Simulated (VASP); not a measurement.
# AlH8 (I4/mmm) in VASP: a series of runs

AlH8 is run at these levels: PBE; tasks: single point, relaxation of cell and atoms.

Program: VASP 6.6.1. These are calculated values, not measurements. Logs are shortened: lines on timing, memory, paths and dates and some standing lists are left out, and cuts for length are marked.

### Step 1. The cell of the first run

Symmetry: I4/mmm, No. 139, tetragonal system. The conventional cell has a = 7.411 Å, b = 7.411 Å, c = 3.457 Å, α = 90.00°, β = 90.00°, γ = 90.00°. Within 2.7 Å of Al (site symmetry 4/mmm) lie 8 H at 2.01 Å. H (site symmetry m2m) has 2 H at 1.45 Å within 1.9 Å. Within 1.0 Å of H (site symmetry m2m) lie 1 H at 0.73 Å.

The cell was generated, and may not be a known phase.

### Step 2. Single point, PBE

INCAR

```
SYSTEM = AlH8
PREC = Accurate
ENCUT = 520
EDIFF = 1E-6
ISMEAR = 0
SIGMA = 0.1
LREAL = .FALSE.
LASPH = .TRUE.
NELM = 60
ALGO = Normal
ISIF = 2
LWAVE = .FALSE.
LCHARG = .TRUE.
GGA = PE
LELF = .TRUE.
LVHAR = .TRUE.
NBANDS = 16
```

KPOINTS

```
Automatic mesh
0
G
  12 12 12
  0 0 0
```

POSCAR

```
AlH8
1.0
   -3.7056877798      3.7056877798      1.7287418734
    3.7056877798     -3.7056877798      1.7287418734
    3.7056877798      3.7056877798     -1.7287418734
Al H
1 8
Direct
    0.0000000000      0.0000000000      0.0000000000
    0.4024336596      0.4024336596      0.8048673191
    0.5975663404      0.5975663404      0.1951326809
    0.5975663404      0.4024336596      0.0000000000
    0.0000000000      0.5493675771      0.5493675771
    0.4506324229      0.0000000000      0.4506324229
    0.5493675771      0.0000000000      0.5493675771
    0.0000000000      0.4506324229      0.4506324229
    0.4024336596      0.5975663404      0.0000000000
```

Potentials or basis: VASP PAW PBE potentials, release 64 (Al, H).

Command:

```bash
> cat potpaw_PBE.64/Al/POTCAR potpaw_PBE.64/H/POTCAR > POTCAR
> mpirun -np 1 vasp_std > vasp.out
```

OUTCAR:

```text
SYSTEM = AlH8
   PREC = Accurate
   ENCUT = 520
   EDIFF = 1E-6
   ISMEAR = 0
   LREAL = .FALSE.
   LASPH = .TRUE.
   NELM = 60
   ISIF = 2
   GGA = PE

 ion  position               nearest neighbor table
   1  0.000  0.000  0.000-   4 2.01   9 2.01   4 2.01   9 2.01   3 2.01   2 2.01   3 2.01   2 2.01

   2  0.402  0.402  0.805-   1 2.01   1 2.01
   3  0.598  0.598  0.195-   1 2.01   1 2.01
   4  0.598  0.402  0.000-   1 2.01   1 2.01
   5  0.000  0.549  0.549-   8 0.73
   6  0.451  0.000  0.451-   7 0.73
   7  0.549  0.000  0.549-   6 0.73
   8  0.000  0.451  0.451-   5 0.73
   9  0.402  0.598  0.000-   1 2.01   1 2.01

  LATTYP: Found a body centered tetragonal cell.
 ALAT       =     7.4113755596
 C/A-ratio  =     0.4665103959

  Lattice vectors:

 A1 = (  -3.7056877798,   3.7056877798,   1.7287418734)
 A2 = (   3.7056877798,  -3.7056877798,   1.7287418734)
 A3 = (   3.7056877798,   3.7056877798,  -1.7287418734)

Analysis of symmetry for initial positions (statically):
=====================================================================
 Subroutine PRICEL returns:
 Original cell was already a primitive cell.

 Routine SETGRP: Setting up the symmetry group for a
 body centered tetragonal supercell.

 Subroutine GETGRP returns: Found 16 space group operations
 (whereof 16 operations were pure point group operations)
 out of a pool of 16 trial point group operations.

The static configuration has the point symmetry D_4h.

Analysis of symmetry for dynamics (positions and initial velocities):
=====================================================================
 Subroutine PRICEL returns:
 Original cell was already a primitive cell.

 Routine SETGRP: Setting up the symmetry group for a
 body centered tetragonal supercell.

 Subroutine GETGRP returns: Found 16 space group operations
 (whereof 16 operations were pure point group operations)
 out of a pool of 16 trial point group operations.

The dynamic configuration has the point symmetry D_4h.

 Subroutine INISYM returns: Found 16 space group operations
 (whereof 16 operations are pure point group operations),
 and found     1 'primitive' translations

----------------------------------------------------------------------------------------

                                     Primitive cell

  volume of cell :      94.9572

  direct lattice vectors                    reciprocal lattice vectors
    -3.705687780  3.705687780  1.728741873     0.000000000  0.134927719  0.289227679
     3.705687780 -3.705687780  1.728741873     0.134927719  0.000000000  0.289227679
     3.705687780  3.705687780 -1.728741873     0.134927719  0.134927719  0.000000000

  length of vectors
     5.518404870  5.518404870  5.518404870     0.319152220  0.319152220  0.190816610

  position of ions in fractional coordinates (direct lattice)
     0.000000000  0.000000000  0.000000000
     0.402433660  0.402433660  0.804867319
     0.597566340  0.597566340  0.195132681
     0.597566340  0.402433660  0.000000000
     0.000000000  0.549367577  0.549367577
     0.450632423  0.000000000  0.450632423
     0.549367577  0.000000000  0.549367577
     0.000000000  0.450632423  0.450632423
     0.402433660  0.597566340  0.000000000

  ion indices of the primitive-cell ions
   primitive index   ion index
                 1           1
                 2           2
                 3           3
                 4           4
                 5           5
                 6           6
                 7           7
                 8           8
                 9           9

----------------------------------------------------------------------------------------

 KPOINTS: Automatic mesh

Automatic generation of k-mesh.
 Grid dimensions read from file:
 generate k-points for:   12   12   12

 Generating k-lattice:

  Cartesian coordinates                     Fractional coordinates (reciprocal lattice)
     0.000000000  0.011243977  0.024102307     0.083333333  0.000000000 -0.000000000
     0.011243977  0.000000000  0.024102307     0.000000000  0.083333333 -0.000000000
     0.011243977  0.011243977  0.000000000     0.000000000  0.000000000  0.083333333

  Length of vectors
     0.026596018  0.026596018  0.015901384

  Shift w.r.t. Gamma in fractional coordinates (k-lattice)
     0.000000000  0.000000000  0.000000000

 Subroutine IBZKPT returns following result:
 ===========================================

 Found    163 irreducible k-points:

 Following reciprocal coordinates:
            Coordinates               Weight
  0.000000  0.000000  0.000000      1.000000
  0.083333  0.000000  0.000000      8.000000
  0.166667  0.000000  0.000000      8.000000
  0.250000  0.000000 -0.000000      8.000000
  0.333333  0.000000 -0.000000      8.000000
  0.416667 -0.000000  0.000000      8.000000
[... 16 lines left out ...]
  0.500000  0.166667  0.000000     16.000000
 -0.416667  0.166667 -0.000000     16.000000
 [... further k-points ...]
   k-points           NKPTS =    163   k-points in BZ     NKDIM =    163   number of bands    NBANDS=     16
   number of dos      NEDOS =    301   number of ions     NIONS =      9
   total plane-waves  NPLWV =  74088
   dimension x,y,z NGX =    42 NGY =   42 NGZ =   42
   dimension x,y,z NGXF=    84 NGYF=   84 NGZF=   84
   ions per type =               1   8
   NGX,Y,Z   is equivalent  to a cutoff of  12.65, 12.65, 12.65 a.u.
   NGXF,Y,Z  is equivalent  to a cutoff of  25.31, 25.31, 25.31 a.u.
 SYSTEM =  AlH8
   PREC   = accura    normal or accurate (medium, high low for compatibility)
   ISTART =      0    job   : 0-new  1-cont  2-samecut
   ICHARG =      2    charge: 1-file 2-atom 10-const
   ISPIN  =      1    spin polarized calculation?
   LNONCOLLINEAR =      F non collinear calculations
   LSORBIT =      F    spin-orbit coupling
   LASPH  =      T    aspherical Exc in radial PAW
   ENCUT  =  520.0 eV  38.22 Ry    6.18 a.u.  10.26 10.26 10.26*2*pi/ulx,y,z
   NELM   =     60;   NELMIN=  2; NELMDL= -5     # of ELM steps
   EDIFF  = 0.1E-05   stopping-criterion for ELM
   LREAL  =      F    real-space projection
   EDIFFG = 0.1E-04   stopping-criterion for IOM
   NSW    =      0    number of steps for IOM
   IBRION =     -1    ionic relax: 0-MD 1-quasi-New 2-CG
   NFREE  =      0    steps in history (QN), initial steepest desc. (CG)
   ISIF   =      2    stress and relaxation
   ISYM   =      2    0-nonsym 1-usesym 2-fastsym
   POTIM  = 0.5000    time-step for ionic-motion
   TEBEG  =    0.0;   TEEND  =   0.0 temperature during run
   PSTRESS=    0.0 pullay stress
   NELECT =      11.0000    total number of electrons
   NUPDOWN=      -1.0000    fix difference up-down
   EMIN   =  10.00;   EMAX   =-10.00  energy-range for DOS
   EFERMI =   0.00;   METHOD = LEGACY
   ISMEAR =     0;   SIGMA  =   0.10  broadening in eV -4-tet -1-fermi 0-gaus
   EFERMI_NEDOS =   21; number of points for ismear=-14 and -15
   IALGO  =     38    algorithm
   IMIX   =      4    mixing-type and parameters
     AMIX     =   0.40;   BMIX     =  1.00
     AMIX_MAG =   1.60;   BMIX_MAG =  1.00
  volume/ion in A,a.u.               =      10.55        71.20
  Fermi-wavevector in a.u.,A,eV,Ry     =   0.798049  1.508095  8.665318  0.636883
  Thomas-Fermi vector in A             =   1.904885
   LORBIT       =      0    0 simple, 1 ext, 2 COOP (PROOUT), +10 PAW based schemes
   GGA     = PE    functional components
   LHFCALC =     F    Hartree Fock is set to
   AEXX    =    0.0000 exact exchange contribution
   IVDW    =     0    specifies the selected vdW correction
   LEPSILON=     F    determine dielectric tensor
   LRPA    =     F    only Hartree local field effects (RPA)
 non-spin polarized calculation
 Gauss-broadening in eV      SIGMA  =   0.10
  energy-cutoff  :      520.00
  volume of cell :       94.96
 maximum number of plane-waves:      2595
 NGX is ok and might be reduce to    42

 number of electron      11.0000002 magnetization

 Free energy of the ion-electron system (eV)
  ---------------------------------------------------
  ext. energy  EPLUGINS =         0.00000000
  ---------------------------------------------------
  free energy    TOTEN  =       -25.75854068 eV

  energy without entropy =      -25.75038803  energy(sigma->0) =      -25.75446435

 E-fermi :  -1.8021     XC(G=0):  -6.7237

 val. band max:       -1.8054108322   @ k =  -0.2500   0.5000   0.0833
 cond. band min:      -1.8007749151   @ k =  -0.1667   0.4167   0.0833
 fundamental gap:      0.0046359170
 Fermi energy:        -1.8021314878

 k-point     1 :       0.0000    0.0000    0.0000
  band No.  band energies     occupation
      1     -10.7208      2.00000
      2      -8.9661      2.00000
      3      -3.9616      2.00000
      4      -3.9616      2.00000
      5      -2.1858      2.00000
      6       0.9313      0.00000
[... 8 lines left out ...]
     15       9.6864      0.00000
     16       9.6943      0.00000

 k-point     2 :       0.0833    0.0000    0.0000
  band No.  band energies     occupation
      1     -10.6513      2.00000
      2      -8.9011      2.00000
      3      -3.9139      2.00000
      4      -3.9010      2.00000
      5      -2.4116      2.00000
      6       1.0025      0.00000
[... 8 lines left out ...]
     15      10.1438      0.00000
     16      10.5525      0.00000

 k-point     3 :       0.1667    0.0000    0.0000
  band No.  band energies     occupation
      1     -10.4499      2.00000
      2      -8.7061      2.00000
      3      -3.7736      2.00000
      4      -3.7284      2.00000
      5      -3.0188      2.00000
      6      -0.4526      0.00000
[... 8 lines left out ...]
     15       9.8303      0.00000
     16      11.1985      0.00000

 k-point     4 :       0.2500    0.0000   -0.0000
  band No.  band energies     occupation
      1     -10.1414      2.00000
      2      -8.3792      2.00000
      3      -3.8599      2.00000
      4      -3.5520      2.00000
      5      -3.4693      2.00000
      6      -1.7802      0.75627
[... 8 lines left out ...]
     15       9.2252      0.00000
     16      10.4920      0.00000

 k-point     5 :       0.3333    0.0000   -0.0000
  band No.  band energies     occupation
      1      -9.7796      2.00000
      2      -7.9177      2.00000
      3      -4.7935      2.00000
      4      -3.2805      2.00000
      5      -3.1910      2.00000
      6      -2.8530      2.00000
[... 8 lines left out ...]
     15       9.7424      0.00000
     16      10.4222      0.00000

 k-point     6 :       0.4167   -0.0000    0.0000
  band No.  band energies     occupation
      1      -9.4646      2.00000
      2      -7.3185      2.00000
      3      -5.7239      2.00000
      4      -3.6248      2.00000
      5      -3.0314      2.00000
      6      -2.9095      2.00000
[... 8 lines left out ...]
     15       9.4644      0.00000
     16       9.9150      0.00000
[... 267 lines left out ...]
 k-point    21 :       0.3333    0.1667   -0.0000
  band No.  band energies     occupation
      1      -9.3344      2.00000
      2      -6.5988      2.00000
      3      -6.5629      2.00000
      4      -3.8899      2.00000
      5      -2.9003      2.00000
      6      -2.8426      2.00000
[... 8 lines left out ...]
     15       9.3041      0.00000
     16       9.8260      0.00000

 k-point    22 :       0.4167    0.1667    0.0000
  band No.  band energies     occupation
      1      -9.4389      2.00000
      2      -7.3342      2.00000
      3      -5.7470      2.00000
      4      -3.6365      2.00000
      5      -3.0794      2.00000
      6      -2.9545      2.00000
[... 8 lines left out ...]
     15       9.2093      0.00000
     16      10.5770      0.00000

 k-point    23 :       0.5000    0.1667    0.0000
  band No.  band energies     occupation
      1      -9.7299      2.00000
      2      -7.9638      2.00000
      3      -4.8183      2.00000
      4      -3.3822      2.00000
      5      -3.2346      2.00000
      6      -2.8724      2.00000
[... 8 lines left out ...]
     15       9.9557      0.00000
     16      10.8020      0.00000

 k-point    24 :      -0.4167    0.1667   -0.0000
  band No.  band energies     occupation
      1     -10.0776      2.00000
      2      -8.4473      2.00000
      3      -3.8795      2.00000
      4      -3.6785      2.00000
      5      -3.4849      2.00000
      6      -1.8199      1.19826
[... 8 lines left out ...]
     15       9.6231      0.00000
     16      10.4390      0.00000

 [... further k-points ...]

------------------------ aborting loop because EDIFF is reached ----------------------------------------

  FORCE on cell =-STRESS in cart. coord.  units (eV):
  Direction    XX          YY          ZZ          XY          YZ          ZX
  --------------------------------------------------------------------------------------
  -------------------------------------------------------------------------------------
  Total       -0.0805268     -0.0805268     -0.1185617      0.0000000     -0.0000000      0.0000000
  in kB       -1.3586981     -1.3586981     -2.0004485      0.0000000     -0.0000000      0.0000000
  external PRESSURE =      -1.5726149 kB  Pullay stress =       0.0000000 kB

 VOLUME and BASIS-vectors are now :
 -----------------------------------------------------------------------------
  energy-cutoff  :      520.00
  volume of cell :       94.96
      direct lattice vectors                 reciprocal lattice vectors
    -3.705687780  3.705687780  1.728741873     0.000000000  0.134927719  0.289227679
     3.705687780 -3.705687780  1.728741873     0.134927719  0.000000000  0.289227679
     3.705687780  3.705687780 -1.728741873     0.134927719  0.134927719  0.000000000

 POSITION                                       TOTAL-FORCE (eV/Angst)
 -----------------------------------------------------------------------------------
      0.00000      0.00000      0.00000         0.000000      0.000000     -0.000000
      2.98259      2.98259      0.00000        -0.001338     -0.001338     -0.000000
      0.72310      0.72310      1.72874         0.001338      0.001338      0.000000
     -0.72310      0.72310      1.72874        -0.001338      0.001338     -0.000000
      4.07157      0.00000      0.00000        -0.009039     -0.000000     -0.000000
      0.00000      3.33981      0.00000         0.000000      0.009039     -0.000000
      0.00000      4.07157      0.00000        -0.000000     -0.009039     -0.000000
      3.33981      0.00000      0.00000         0.009039      0.000000     -0.000000
      0.72310     -0.72310      1.72874         0.001338     -0.001338     -0.000000
 -----------------------------------------------------------------------------------
    total drift:                                0.000000      0.000000     -0.000000

  FREE ENERGIE OF THE ION-ELECTRON SYSTEM (eV)
  ---------------------------------------------------
  free  energy   TOTEN  =       -25.7585406768 eV

  energy  without entropy=      -25.7503880314  energy(sigma->0) =      -25.75446435
```

Run time: 5.6 min. Hardware: 1 thread of Intel Xeon Platinum 8559C (Emerald Rapids), shared host; peak memory 0.37 GiB.

What came out:

* Free energy: -25.7585 eV
* Pressure: -0.2 GPa
* Largest force: 0.009 eV/Å
* Band gap on the k mesh: zero (an odd number of electrons rules out a gap without spin polarisation)

Forces on the atoms (eV/Å):
```
Al   0.000  0.000  0.000
H   -0.001 -0.001  0.000
H    0.001  0.001  0.000
H   -0.001  0.001  0.000
H   -0.009  0.000  0.000
H    0.000  0.009  0.000
H    0.000 -0.009  0.000
H    0.009  0.000  0.000
H    0.001 -0.001  0.000
```

Caveat: an odd number of electrons without spin polarisation forces a metal; a magnetic or distorted state may lie lower.

### Step 3. Single point, PBE

INCAR

```
ALGO     = Normal         # electronic algorithm
EDIFF    = 1E-6           # SCF threshold, eV
ENCUT    = 520            # plane-wave cutoff, eV
GGA      = PE             # functional
ISIF     = 2              # what is computed and relaxed
ISMEAR   = 0              # smearing method
LASPH    = True           # aspherical terms in the spheres
LCHARG   = True           # write CHGCAR
LELF     = True           # ELF
LREAL    = False          # projectors in reciprocal space
LVHAR    = True         
LWAVE    = False          # write WAVECAR
NBANDS   = 16             # bands
NELM     = 100            # most SCF steps
PREC     = Accurate       # precision mode
SIGMA    = 0.1            # smearing width, eV
```

KPOINTS

```
k-points
0
Gamma
  12 12 12
```

POSCAR: that of step 2 with these lines changed.

```diff
@@ -9,4 +9,4 @@
     0.0000000000      0.0000000000      0.0000000000
-    0.4024336596      0.4024336596      0.8048673191
-    0.5975663404      0.5975663404      0.1951326809
+    0.4024336596      0.4024336596      0.8048673192
+    0.5975663404      0.5975663404      0.1951326808
     0.5975663404      0.4024336596      0.0000000000
```

Potentials or basis: VASP PAW PBE potentials, release 64 (Al, H).

Command:

```bash
> cat potpaw_PBE.64/Al/POTCAR potpaw_PBE.64/H/POTCAR > POTCAR
> mpirun -np 1 vasp_std > vasp.out
```

Run time: 4.8 min. Hardware: 1 thread of Intel Xeon Platinum 8559C (Emerald Rapids), shared host; peak memory 0.37 GiB.

The run converged. Its results:

| Quantity | Value |
| --- | --- |
| Free energy | -25.7585 eV |
| Pressure | -0.2 GPa |
| Largest force | 0.009 eV/Å |
| Band gap on the k mesh | zero (an odd number of electrons rules out a gap without spin polarisation) |

Forces in eV/Å, atoms in the order of the input:
```
Al   0.000  0.000  0.000
H   -0.001 -0.001  0.000
H    0.001  0.001  0.000
H   -0.001  0.001  0.000
H   -0.009  0.000  0.000
H    0.000  0.009  0.000
H    0.000 -0.009  0.000
H    0.009  0.000  0.000
H    0.001 -0.001  0.000
```

Levels at points of the mesh, in eV from the Fermi level:
```
           k point  band 1  band 2  band 3  band 4  band 5  band 6  band 7  band 8  band 9  band 10
(0.00, 0.00, 0.00)   -8.92   -7.16   -2.16   -2.16   -0.38    2.73    3.84    5.27    5.99     5.99
(0.50, 0.00, 0.00)   -7.53   -4.81   -4.75   -2.09   -1.12   -1.01    2.83    3.34    5.21     7.26
(0.50, 0.50, 0.00)   -8.74   -7.38   -2.46   -2.09   -0.39    2.64    4.28    4.80    5.20     6.27
(0.50, 0.50, 0.50)   -8.67   -7.32   -2.73   -2.73   -0.41    4.16    4.76    5.11    5.89     5.89
```

Caveat: an odd number of electrons without spin polarisation forces a metal; a magnetic or distorted state may lie lower.

(Continued in part 2 of 2.)
